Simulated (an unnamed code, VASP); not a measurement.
Two plane-wave programs on As

```xyz
2
Lattice="3.1823 0.0000 0.0000 2.2615 4.4584 0.0000 1.0750 0.7434 3.0594" Properties=species:S:1:pos:R:3 pbc="T T T"
As    1.2035    0.2195    0.5404
As    2.6191    0.8389    0.8891
```

Alike in both runs: task relaxation of cell and atoms; functional PBE; k mesh 6 × 4 × 6; occupations gaussian, width 0.1 eV; no spin polarisation.

|  | VASP | unnamed code |
| --- | --- | --- |
| version | VASP 6.6.1 | unnamed code |
| potentials or method | VASP PAW PBE potentials, release 64 (As), cutoff 600 eV | scalar-relativistic, plane waves, PAW |
| valence electrons in the cell | 10 | 30 |

The unnamed code gave:

| Item | Value |
| --- | --- |
| relaxed volume (Å³/atom) | 27.26 |
| relaxed cell length with the largest relative difference (Å) | 3.652 |

Problem. What did VASP give for the same quantities?

Solution. Relaxed volume (Å³/atom): 29.73; relaxed cell length with the largest relative difference (Å): 5.447.

One of these differences is far larger than is usual between the two programs; its cause wasn't traced. VASP's potentials hold 10 valence electrons a cell and the unnamed code's 30, so a difference there can come from the potentials and not from the codes.

Noted on VASP's run: the volume moved by over 15 %.
